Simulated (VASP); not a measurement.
A run of VASP 6.6.1 is set up as follows.

The input INCAR:

```
SYSTEM = Na
ALGO = Normal
EDIFF = 1E-8
ENCUT = 550
GGA_COMPAT = .FALSE.
IBRION = 6
ISIF = 3
ISMEAR = -1
KPAR = 4
LASPH = .TRUE.
LCHARG = .TRUE.
LMIXTAU = .TRUE.
LREAL = .FALSE.
LWAVE = .FALSE.
METAGGA = R2SCAN
NELM = 120
NFREE = 2
NSW = 1
POTIM = 0.015
PREC = Accurate
SIGMA = 0.1
```

Contents of KPOINTS:

```
k-points
0
G
  18 18 18
  0 0 0
```

File POSCAR:

```
Na
1.0
   -1.7161777590      1.7161777590      1.7161777590
    1.7161777590     -1.7161777590      1.7161777590
    1.7161777590      1.7161777590     -1.7161777590
Na
1
Direct
    0.0000000000      0.0000000000      0.0000000000
```

Potentials or basis: VASP PAW PBE potentials, release 64 (Na_pv).

Command:

```console
$ cat potpaw_PBE.64/Na_pv/POTCAR > POTCAR
$ mpirun -np 4 vasp_std > vasp.out
```

Task: Predict the elastic constants C11, C12, C44.

Result: 58, 51, 14 GPa.

Task: Predict the Voigt bulk modulus.

Result: 53 GPa.

Clamped-ion elastic tensor (GPa):
```
58 51 51  0  0  0
51 58 51  0  0  0
51 51 58  0  0  0
 0  0  0 14  0  0
 0  0  0  0 14  0
 0  0  0  0  0 14
```

Pressure term: the cell is under a pressure of 15.0 GPa, the mean of the first three numbers on OUTCAR's first "in kB" line. With IBRION = 6, VASP's tables follow a convention in which the nine constants of the upper-left block (C11, C12, …, C33) lack the cell's pressure, while stability, moduli and sound speeds follow from the slopes of stress against strain, which include it. So 15.0 GPa was added to those nine, and the others, such as C44, are unchanged. That makes C11 58 GPa in place of 43, and the Voigt bulk modulus 53 GPa in place of 38.

Caveat: the cell is under stress, which shifts elastic constants; the PAW data sets were made with another functional, which shifts forces and pressure a little.

Time and hardware: the r2SCAN elastic-constant run behind this took 17 min on 4 MPI ranks of Intel Xeon Platinum 8259CL (Skylake/Cascade Lake). The host was shared, so the time is rough.
